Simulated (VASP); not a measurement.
# HgTe (P3_121) in VASP: notebook, part 2 of 2

VASP 6.6.1. Earlier steps stand in the parts before.

**5. Single point, r2SCAN (biaxial strain in the a-b plane: +3.0 %)**

The input, POSCAR:

```
HgTe
1.0
    4.8152808514      0.0000000000      0.0000000000
   -2.4076404257      4.1701555437      0.0000000000
    0.0000000000      0.0000000000     10.1991198133
Hg Te
3 3
Direct
    0.2950720909      0.2950720909      0.0000000000
    0.0000000000      0.7049279091      0.6666666667
    0.7049279091      0.0000000000      0.3333333333
    0.4978622202      0.4978622202      0.5000000000
    0.0000000000      0.5021377798      0.1666666667
    0.5021377798      0.0000000000      0.8333333333
```

The input, INCAR.step1:

```
ALGO = Normal ; EDIFF = 1E-4
ENCUT = 520 ; GGA = PE
ISMEAR = 0 ; LASPH = T
LCHARG = F ; LREAL = F
LWAVE = T ; NBANDS = 36
NELM = 80 ; PREC = Accurate
SIGMA = 0.02
```

The input, INCAR.step2:

```
ALGO = Normal ; EDIFF = 1E-6
ENCUT = 520 ; ISIF = 2
ISMEAR = 0 ; ISTART = 1
LASPH = T ; LCHARG = F
LMIXTAU = T ; LREAL = F
LWAVE = F ; METAGGA = R2SCAN
NBANDS = 36 ; NELM = 80
PREC = Accurate ; SIGMA = 0.02
```

The input, KPOINTS:

```
k-points
0
Gamma
  6 6 4
```

Potentials or basis: VASP PAW PBE potentials, release 64 (Hg, Te).

On the command line:

```console
cat potpaw_PBE.64/Hg/POTCAR potpaw_PBE.64/Te/POTCAR > POTCAR
cp INCAR.step1 INCAR
mpirun -np 1 vasp_std > vasp.out
cp INCAR.step2 INCAR
mpirun -np 1 vasp_std > vasp.out
```

OUTCAR:

```text
EDIFF = 1E-6
   ENCUT = 520
   ISIF = 2
   ISMEAR = 0
   ISTART = 1
   LASPH = T
   LREAL = F
   METAGGA = R2SCAN
   NELM = 80
   PREC = Accurate

 ion  position               nearest neighbor table
   1  0.295  0.295  0.000-   5 2.71   6 2.71   5 3.47   6 3.47   6 3.75   5 3.75
   2  0.000  0.705  0.667-   6 2.71   4 2.71   6 3.47   4 3.47   6 3.75   4 3.75
   3  0.705  0.000  0.333-   5 2.71   4 2.71   5 3.47   4 3.47   5 3.75   4 3.75
   4  0.498  0.498  0.500-   2 2.71   3 2.71   2 3.47   3 3.47   3 3.75   2 3.75
   5  0.000  0.502  0.167-   3 2.71   1 2.71   3 3.47   1 3.47   3 3.75   1 3.75
   6  0.502  0.000  0.833-   2 2.71   1 2.71   2 3.47   1 3.47   2 3.75   1 3.75

  LATTYP: Found a hexagonal cell.
 ALAT       =     4.8152808514
 C/A-ratio  =     2.1180737174

  Lattice vectors:

 A1 = (   4.8152808514,   0.0000000000,   0.0000000000)
 A2 = (  -2.4076404257,   4.1701555437,   0.0000000000)
 A3 = (   0.0000000000,   0.0000000000,  10.1991198133)

Analysis of symmetry for initial positions (statically):
=====================================================================
 Subroutine PRICEL returns:
 Original cell was already a primitive cell.

 Routine SETGRP: Setting up the symmetry group for a
 hexagonal supercell.

 Subroutine GETGRP returns: Found  6 space group operations
 (whereof  2 operations were pure point group operations)
 out of a pool of 24 trial point group operations.

The static configuration has the point symmetry C_2 .
 The point group associated with its full space group is D_3 .

Analysis of symmetry for dynamics (positions and initial velocities):
=====================================================================
 Subroutine PRICEL returns:
 Original cell was already a primitive cell.

 Routine SETGRP: Setting up the symmetry group for a
 hexagonal supercell.

 Subroutine GETGRP returns: Found  6 space group operations
 (whereof  2 operations were pure point group operations)
 out of a pool of 24 trial point group operations.

[... 130 lines left out ...]
  Fermi-wavevector in a.u.,A,eV,Ry     =   1.049769  1.983776 14.993834  1.102016
  Thomas-Fermi vector in A             =   2.184745
   LORBIT       =      0    0 simple, 1 ext, 2 COOP (PROOUT), +10 PAW based schemes
   METAGGA = R2SCAN    functional components
   LHFCALC =     F    Hartree Fock is set to
   AEXX    =    0.0000 exact exchange contribution
   IVDW    =     0    specifies the selected vdW correction
   LEPSILON=     F    determine dielectric tensor
   LRPA    =     F    only Hartree local field effects (RPA)
 non-spin polarized calculation
 Gauss-broadening in eV      SIGMA  =   0.02
  energy-cutoff  :      520.00
  volume of cell :      204.80
 maximum number of plane-waves:      5540
   NGX = 17   NGY = 17   NGZ = 37

 number of electron      54.0000001 magnetization

 Free energy of the ion-electron system (eV)
  ---------------------------------------------------
  ext. energy  EPLUGINS =         0.00000000
  ---------------------------------------------------
  free energy    TOTEN  =      -225.24802541 eV

  energy without entropy =     -225.24802541  energy(sigma->0) =     -225.24802541

 E-fermi :   2.5852     XC(G=0):  -9.3567

 val. band max:        2.4936272182   @ k =   0.0000   0.0000   0.5000
 cond. band min:       3.6052113515   @ k =   0.0000   0.0000   0.0000
 fundamental gap:      1.1115841334
 Fermi energy:         2.5851541637

 k-point     1 :       0.0000    0.0000    0.0000
  band No.  band energies     occupation
      1      -9.5342      2.00000
      2      -8.6152      2.00000
      3      -8.6152      2.00000
      4      -4.8732      2.00000
      5      -4.8732      2.00000
      6      -4.5906      2.00000
[... 925 lines left out ...]
     35       8.6766      0.00000
     36       8.6766      0.00000

------------------------ aborting loop because EDIFF is reached ----------------------------------------

  FORCE on cell =-STRESS in cart. coord.  units (eV):
  Direction    XX          YY          ZZ          XY          YZ          ZX
  --------------------------------------------------------------------------------------
  -------------------------------------------------------------------------------------
  Total       -0.8138766     -0.8138766     -0.0114637      0.0000000      0.0000000      0.0000000
  in kB       -6.3669664     -6.3669664     -0.0896809      0.0000000      0.0000000      0.0000000
  external PRESSURE =      -4.2745379 kB  Pullay stress =       0.0000000 kB

 VOLUME and BASIS-vectors are now :
 -----------------------------------------------------------------------------
  energy-cutoff  :      520.00
  volume of cell :      204.80
      direct lattice vectors                 reciprocal lattice vectors
     4.815280851  0.000000000  0.000000000     0.207672207  0.119899604  0.000000000
    -2.407640426  4.170155544  0.000000000     0.000000000  0.239799209  0.000000000
     0.000000000  0.000000000 10.199119813     0.000000000  0.000000000  0.098047676

 POSITION                                       TOTAL-FORCE (eV/Angst)
 -----------------------------------------------------------------------------------
      0.71043      1.23050      0.00000         0.000304      0.000526      0.000000
     -1.69721      2.93966      6.79941         0.000304     -0.000526      0.000000
      3.39443      0.00000      3.39971        -0.000608      0.000000     -0.000000
      1.19867      2.07616      5.09956         0.015346      0.026581      0.000000
     -1.20897      2.09399      1.69985         0.015346     -0.026581      0.000000
      2.41793      0.00000      8.49927        -0.030693      0.000000     -0.000000
 -----------------------------------------------------------------------------------
    total drift:                               -0.000004     -0.000007      0.000000

  FREE ENERGIE OF THE ION-ELECTRON SYSTEM (eV)
  ---------------------------------------------------
  free  energy   TOTEN  =      -225.2480254104 eV

  energy  without entropy=     -225.2480254104  energy(sigma->0) =     -225.24802541
```

OUTCAR.step1:

```text
EDIFF = 1E-4
   ENCUT = 520
   GGA = PE
   ISMEAR = 0
[... 1172 lines left out ...]
      3.39443      0.00000      3.39971        -0.040733      0.000000      0.000000
      1.19867      2.07616      5.09956        -0.077739     -0.134647     -0.000000
     -1.20897      2.09399      1.69985        -0.077739      0.134647      0.000000
      2.41793      0.00000      8.49927         0.155478      0.000000     -0.000000
 -----------------------------------------------------------------------------------
    total drift:                               -0.000003     -0.000006      0.000000

  FREE ENERGIE OF THE ION-ELECTRON SYSTEM (eV)
  ---------------------------------------------------
  free  energy   TOTEN  =       -10.5759770878 eV

  energy  without entropy=      -10.5759770878  energy(sigma->0) =      -10.57597709
```

Wall time 10 min (1 thread of Intel Xeon Platinum 8488C (Sapphire Rapids), shared host); peak memory 0.43 GiB.

Results:

- Free energy: -225.2480 eV
- Pressure: -0.4 GPa
- Largest force: 0.031 eV/Å
- Band gap on the k mesh: 1.11 eV, indirect (least direct gap 1.16 eV)

Forces in eV/Å, atoms in the order of the input:
```
Hg   0.000  0.001  0.000
Hg   0.000 -0.001  0.000
Hg  -0.001  0.000  0.000
Te   0.015  0.027  0.000
Te   0.015 -0.027  0.000
Te  -0.031  0.000  0.000
```

Stress tensor (GPa, compression positive):
```
-0.64  0.00  0.00
 0.00 -0.64  0.00
 0.00  0.00 -0.01
```

Caveat: the cell differs from its parent crystal (biaxial strain in the a-b plane: +3.0 %); the PAW data sets were made with another functional, which shifts forces and pressure a little; spin-orbit coupling is left out, which moves the levels of the heavy elements. A k mesh can miss the band edges.

**6. Overview**

| cell | gap on the mesh (eV) | pressure (GPa) | largest force (eV/Å) |
| --- | --- | --- | --- |
| a = 4.769, b = 4.769, c = 10.261 Å, angles 90.0, 90.0, 120.0°, 6 atoms | 1.02 | -0.4 | 0.04 |
| a = 4.769, b = 4.769, c = 10.293 Å, angles 90.0, 90.0, 120.0°, 6 atoms | 1.11 | -0.1 | 0.04 |
| a = 4.815, b = 4.815, c = 10.199 Å, angles 90.0, 90.0, 120.0°, 6 atoms | 1.11 | -0.4 | 0.03 |

Alike in all rows: task single point; level r2SCAN; potentials or basis VASP PAW PBE potentials, release 64 (Hg, Te); no spin polarisation; k mesh 6 × 6 × 4; cutoff (eV) 520; smearing gaussian 0.02 eV.

Caveats: the PAW data sets were made with another functional, which shifts forces and pressure a little; spin-orbit coupling is left out, which moves the levels of the heavy elements.

Total energies depend on the potentials used, so only differences within one code and one set of settings carry meaning.
